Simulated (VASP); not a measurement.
# Ca2Si3N3 (P6/mmm) in VASP: single point with PBE

Aim: the single point of Ca2Si3N3 with PBE.

Program: VASP 6.6.1. These are calculated values, not measurements. Logs are shortened: lines on timing, memory, paths and dates and some standing lists are left out, and cuts for length are marked.

## (1) The cell of the first run

Symmetry: P6/mmm, No. 191, hexagonal system. The conventional cell has a = 4.106 Å, b = 4.106 Å, c = 8.885 Å, α = 90.00°, β = 90.00°, γ = 120.00°. Ca (site symmetry -6m2) has 3 Ca at 2.37 Å and 3 N at 2.37 Å and 6 Si at 3.02 Å within 3.1 Å. Si (site symmetry 6mm) has 1 N at 1.87 Å and 1 Si at 2.58 Å within 2.6 Å. Si (site symmetry 6/mmm) has 6 N at 2.37 Å and 2 Si at 2.58 Å within 3.1 Å. N (site symmetry -6m2) has 3 N at 2.37 Å and 3 Si at 2.37 Å within 3.1 Å. N (site symmetry 6/mmm) has 2 Si at 1.87 Å and 6 Ca at 2.37 Å within 2.5 Å.

The cell was generated, and may not be a known phase.

## (2) Single point, PBE

File INCAR:

```
SYSTEM = Ca2Si3N3
  PREC = Accurate
  ENCUT = 600
  EDIFF = 1E-6
  ISMEAR = 0
  SIGMA = 0.2
  LREAL = .False.
  LASPH = .True.
  NELM = 120
  ALGO = Normal
  ISIF = 2
  LWAVE = .False.
  LCHARG = .False.
  GGA = PE
  NBANDS = 34
  GGA_COMPAT = .False.
```

File KPOINTS:

```
Automatic mesh
0
Gamma
  4 4 2
  0 0 0
```

File POSCAR:

```
Ca2Si3N3
1.0
    4.1064805515      0.0000000027      0.0000000000
   -2.0532402781      3.5563164764      0.0000000000
    0.0000000000      0.0000000000      8.8845297021
Ca Si N
2 3 3
Direct
    0.3333333333      0.6666666667      0.0000000000
    0.6666666667      0.3333333333      0.0000000000
    0.0000000000      0.0000000000      0.2099603271
    0.0000000000      0.0000000000      0.7900396729
    0.0000000000      0.0000000000      0.5000000000
    0.3333333333      0.6666666667      0.5000000000
    0.6666666667      0.3333333333      0.5000000000
    0.0000000000      0.0000000000      0.0000000000
```

Potentials or basis: VASP PAW PBE potentials, release 64 (Ca_sv, Si, N).

The run is started by

```sh
$ cat potpaw_PBE.64/Ca_sv/POTCAR potpaw_PBE.64/Si/POTCAR potpaw_PBE.64/N/POTCAR > POTCAR
$ mpirun -np 1 vasp_std > vasp.out
```

OUTCAR:

```text
SYSTEM = Ca2Si3N3
   PREC = Accurate
   ENCUT = 600
   EDIFF = 1E-6
   ISMEAR = 0
   LREAL = .False.
   LASPH = .True.
   NELM = 120
   ISIF = 2
   GGA = PE

 ion  position               nearest neighbor table
   1  0.333  0.667  0.000-   2 2.37   2 2.37   8 2.37   8 2.37   8 2.37   2 2.37   4 3.02   3 3.02
                             3 3.02   4 3.02   3 3.02   4 3.02
   2  0.667  0.333  0.000-   1 2.37   1 2.37   8 2.37   8 2.37   8 2.37   1 2.37   4 3.02   3 3.02
                             4 3.02   3 3.02   4 3.02   3 3.02
   3  0.000  0.000  0.210-   8 1.87   5 2.58   1 3.02   2 3.02   2 3.02   1 3.02   2 3.02   1 3.02

   4  0.000  0.000  0.790-   8 1.87   5 2.58   1 3.02   2 3.02   2 3.02   1 3.02   2 3.02   1 3.02

   5  0.000  0.000  0.500-   6 2.37   7 2.37   7 2.37   6 2.37   7 2.37   6 2.37   3 2.58   4 2.58

   6  0.333  0.667  0.500-   5 2.37   5 2.37   5 2.37
   7  0.667  0.333  0.500-   5 2.37   5 2.37   5 2.37
   8  0.000  0.000  0.000-   3 1.87   4 1.87   1 2.37   2 2.37   2 2.37   1 2.37   2 2.37   1 2.37

  LATTYP: Found a hexagonal cell.
 ALAT       =     4.1064805515
 C/A-ratio  =     2.1635387263

  Lattice vectors:

 A1 = (   4.1064805515,   0.0000000027,   0.0000000000)
 A2 = (  -2.0532402781,   3.5563164764,   0.0000000000)
 A3 = (   0.0000000000,   0.0000000000,   8.8845297021)

Analysis of symmetry for initial positions (statically):
=====================================================================
 Subroutine PRICEL returns:
 Original cell was already a primitive cell.

 Routine SETGRP: Setting up the symmetry group for a
 hexagonal supercell.

 Subroutine GETGRP returns: Found 24 space group operations
 (whereof 24 operations were pure point group operations)
 out of a pool of 24 trial point group operations.

The static configuration has the point symmetry D_6h.

Analysis of symmetry for dynamics (positions and initial velocities):
=====================================================================
 Subroutine PRICEL returns:
 Original cell was already a primitive cell.

 Routine SETGRP: Setting up the symmetry group for a
 hexagonal supercell.

 Subroutine GETGRP returns: Found 24 space group operations
 (whereof 24 operations were pure point group operations)
 out of a pool of 24 trial point group operations.

The dynamic configuration has the point symmetry D_6h.

 Subroutine INISYM returns: Found 24 space group operations
 (whereof 24 operations are pure point group operations),
 and found     1 'primitive' translations

----------------------------------------------------------------------------------------

                                     Primitive cell

  volume of cell :     129.7492

  direct lattice vectors                    reciprocal lattice vectors
     4.106480551  0.000000003  0.000000000     0.243517530  0.140594912  0.000000000
    -2.053240278  3.556316476  0.000000000    -0.000000000  0.281189823  0.000000000
     0.000000000  0.000000000  8.884529702     0.000000000  0.000000000  0.112555198

  length of vectors
     4.106480551  4.106480552  8.884529702     0.281189823  0.281189823  0.112555198

  position of ions in fractional coordinates (direct lattice)
     0.333333333  0.666666667  0.000000000
     0.666666667  0.333333333  0.000000000
     0.000000000  0.000000000  0.209960327
     0.000000000  0.000000000  0.790039673
     0.000000000  0.000000000  0.500000000
     0.333333333  0.666666667  0.500000000
     0.666666667  0.333333333  0.500000000
     0.000000000  0.000000000  0.000000000

  ion indices of the primitive-cell ions
   primitive index   ion index
                 1           1
                 2           2
                 3           3
                 4           4
                 5           5
                 6           6
                 7           7
                 8           8

----------------------------------------------------------------------------------------

 KPOINTS: Automatic mesh

Automatic generation of k-mesh.
 Grid dimensions read from file:
 generate k-points for:    4    4    2

 Generating k-lattice:

  Cartesian coordinates                     Fractional coordinates (reciprocal lattice)
     0.060879382  0.035148728  0.000000000     0.250000000 -0.000000000  0.000000000
    -0.000000000  0.070297456  0.000000000     0.000000000  0.250000000  0.000000000
     0.000000000  0.000000000  0.056277599     0.000000000  0.000000000  0.500000000

  Length of vectors
     0.070297456  0.070297456  0.056277599

  Shift w.r.t. Gamma in fractional coordinates (k-lattice)
     0.000000000  0.000000000  0.000000000

 Subroutine IBZKPT returns following result:
 ===========================================

 Found      8 irreducible k-points:

 Following reciprocal coordinates:
            Coordinates               Weight
  0.000000  0.000000  0.000000      1.000000
  0.250000 -0.000000  0.000000      6.000000
  0.500000 -0.000000  0.000000      3.000000
  0.250000  0.250000  0.000000      6.000000
  0.000000  0.000000  0.500000      1.000000
  0.250000 -0.000000  0.500000      6.000000
  0.500000 -0.000000  0.500000      3.000000
  0.250000  0.250000  0.500000      6.000000
   k-points           NKPTS =      8   k-points in BZ     NKDIM =      8   number of bands    NBANDS=     34
   number of dos      NEDOS =    301   number of ions     NIONS =      8
   total plane-waves  NPLWV =  93312
   dimension x,y,z NGX =    36 NGY =   36 NGZ =   72
   dimension x,y,z NGXF=    72 NGYF=   72 NGZF=  144
   ions per type =               2   3   3
   NGX,Y,Z   is equivalent  to a cutoff of  14.57, 14.57, 13.47 a.u.
   NGXF,Y,Z  is equivalent  to a cutoff of  29.15, 29.15, 26.95 a.u.
 SYSTEM =  Ca2Si3N3
   PREC   = accura    normal or accurate (medium, high low for compatibility)
   ISTART =      0    job   : 0-new  1-cont  2-samecut
   ICHARG =      2    charge: 1-file 2-atom 10-const
   ISPIN  =      1    spin polarized calculation?
   LNONCOLLINEAR =      F non collinear calculations
   LSORBIT =      F    spin-orbit coupling
   LASPH  =      T    aspherical Exc in radial PAW
   ENCUT  =  600.0 eV  44.10 Ry    6.64 a.u.   8.20  8.20 17.74*2*pi/ulx,y,z
   NELM   =    120;   NELMIN=  2; NELMDL= -5     # of ELM steps
   EDIFF  = 0.1E-05   stopping-criterion for ELM
   LREAL  =      F    real-space projection
   EDIFFG = 0.1E-04   stopping-criterion for IOM
   NSW    =      0    number of steps for IOM
   IBRION =     -1    ionic relax: 0-MD 1-quasi-New 2-CG
   NFREE  =      0    steps in history (QN), initial steepest desc. (CG)
   ISIF   =      2    stress and relaxation
   ISYM   =      2    0-nonsym 1-usesym 2-fastsym
   POTIM  = 0.5000    time-step for ionic-motion
   TEBEG  =    0.0;   TEEND  =   0.0 temperature during run
   PSTRESS=    0.0 pullay stress
   NELECT =      47.0000    total number of electrons
   NUPDOWN=      -1.0000    fix difference up-down
   EMIN   =  10.00;   EMAX   =-10.00  energy-range for DOS
   EFERMI =   0.00;   METHOD = LEGACY
   ISMEAR =     0;   SIGMA  =   0.20  broadening in eV -4-tet -1-fermi 0-gaus
   EFERMI_NEDOS =   21; number of points for ismear=-14 and -15
   IALGO  =     38    algorithm
   IMIX   =      4    mixing-type and parameters
     AMIX     =   0.40;   BMIX     =  1.00
     AMIX_MAG =   1.60;   BMIX_MAG =  1.00
  volume/ion in A,a.u.               =      16.22       109.45
  Fermi-wavevector in a.u.,A,eV,Ry     =   1.167005  2.205319 18.529772  1.361900
  Thomas-Fermi vector in A             =   2.303510
   LORBIT       =      0    0 simple, 1 ext, 2 COOP (PROOUT), +10 PAW based schemes
   GGA     = PE    functional components
   LHFCALC =     F    Hartree Fock is set to
   AEXX    =    0.0000 exact exchange contribution
   IVDW    =     0    specifies the selected vdW correction
   LEPSILON=     F    determine dielectric tensor
   LRPA    =     F    only Hartree local field effects (RPA)
 non-spin polarized calculation
 Gauss-broadening in eV      SIGMA  =   0.20
  energy-cutoff  :      600.00
  volume of cell :      129.75
 maximum number of plane-waves:      4385
 NGX is ok and might be reduce to    36

 number of electron      47.0000001 magnetization

 Free energy of the ion-electron system (eV)
  ---------------------------------------------------
  ext. energy  EPLUGINS =         0.00000000
  ---------------------------------------------------
  free energy    TOTEN  =       -34.12870580 eV

  energy without entropy =      -34.05574584  energy(sigma->0) =      -34.09222582

 E-fermi :   4.5327     XC(G=0):  -9.9942

 val. band max:        4.5166974966   @ k =   0.5000  -0.0000   0.5000
 cond. band min:       4.5630115981   @ k =   0.5000  -0.0000   0.5000
 fundamental gap:      0.0463141015
 Fermi energy:         4.5326952787

 k-point     1 :       0.0000    0.0000    0.0000
  band No.  band energies     occupation
      1     -36.9765      2.00000
      2     -35.5068      2.00000
      3     -18.9692      2.00000
      4     -18.9692      2.00000
      5     -17.5923      2.00000
      6     -16.4795      2.00000
[... 26 lines left out ...]
     33       8.9427      0.00000
     34       8.9427      0.00000

 k-point     2 :       0.2500   -0.0000    0.0000
  band No.  band energies     occupation
      1     -36.8043      2.00000
      2     -35.7125      2.00000
      3     -19.1615      2.00000
      4     -18.8129      2.00000
      5     -17.4481      2.00000
      6     -16.7901      2.00000
[... 26 lines left out ...]
     33       8.6360      0.00000
     34       9.3162      0.00000
[... 183 lines left out ...]
     33       8.9110      0.00000
     34       9.2525      0.00000

 k-point     8 :       0.2500    0.2500    0.5000
  band No.  band energies     occupation
      1     -36.5180      2.00000
      2     -36.0316      2.00000
      3     -19.5828      2.00000
      4     -18.2266      2.00000
      5     -17.2243      2.00000
      6     -17.2172      2.00000
[... 26 lines left out ...]
     33       9.1068      0.00000
     34       9.1261      0.00000

------------------------ aborting loop because EDIFF is reached ----------------------------------------

  FORCE on cell =-STRESS in cart. coord.  units (eV):
  Direction    XX          YY          ZZ          XY          YZ          ZX
  --------------------------------------------------------------------------------------
  -------------------------------------------------------------------------------------
  Total        0.5139599      0.5139599      0.1876912     -0.0000000     -0.0000000      0.0000000
  in kB        6.3465133      6.3465133      2.3176611     -0.0000000     -0.0000000      0.0000000
  external PRESSURE =       5.0035626 kB  Pullay stress =       0.0000000 kB

 VOLUME and BASIS-vectors are now :
 -----------------------------------------------------------------------------
  energy-cutoff  :      600.00
  volume of cell :      129.75
      direct lattice vectors                 reciprocal lattice vectors
     4.106480551  0.000000003  0.000000000     0.243517530  0.140594912  0.000000000
    -2.053240278  3.556316476  0.000000000    -0.000000000  0.281189823  0.000000000
     0.000000000  0.000000000  8.884529702     0.000000000  0.000000000  0.112555198

 POSITION                                       TOTAL-FORCE (eV/Angst)
 -----------------------------------------------------------------------------------
     -0.00000      2.37088      0.00000        -0.000000     -0.000000      0.000000
      2.05324      1.18544      0.00000         0.000000     -0.000000     -0.000000
      0.00000      0.00000      1.86540         0.000000     -0.000000      0.050017
      0.00000      0.00000      7.01913         0.000000      0.000000     -0.050017
      0.00000      0.00000      4.44226         0.000000     -0.000000      0.000000
     -0.00000      2.37088      4.44226        -0.000000     -0.000000      0.000000
      2.05324      1.18544      4.44226         0.000000      0.000000     -0.000000
      0.00000      0.00000      0.00000         0.000000     -0.000000      0.000000
 -----------------------------------------------------------------------------------
    total drift:                                0.000000     -0.000000      0.000000

  FREE ENERGIE OF THE ION-ELECTRON SYSTEM (eV)
  ---------------------------------------------------
  free  energy   TOTEN  =       -34.1287058030 eV

  energy  without entropy=      -34.0557458380  energy(sigma->0) =      -34.09222582
```

Run time: 84 s. Hardware: 1 thread of Intel Xeon 8481C, shared host; peak memory 0.3 GiB.

Results:

| Item | Value |
| --- | --- |
| Free energy | -34.1287 eV |
| Pressure | 0.5 GPa |
| Largest force | 0.050 eV/Å |
| Band gap on the k mesh | zero (an odd number of electrons rules out a gap without spin polarisation) |

Forces in eV/Å, atoms in the order of the input:
```
Ca   0.000  0.000  0.000
Ca   0.000  0.000  0.000
Si   0.000  0.000  0.050
Si   0.000  0.000 -0.050
Si   0.000  0.000  0.000
N    0.000  0.000  0.000
N    0.000  0.000  0.000
N    0.000  0.000  0.000
```

Caveat: the k points lie up to 0.44 Å⁻¹ apart, too coarse for converged energies and pressures of a metal; an odd number of electrons without spin polarisation forces a metal; a magnetic or distorted state may lie lower.

The gap in the log of VASP goes by the Fermi energy; the results here count the filled bands.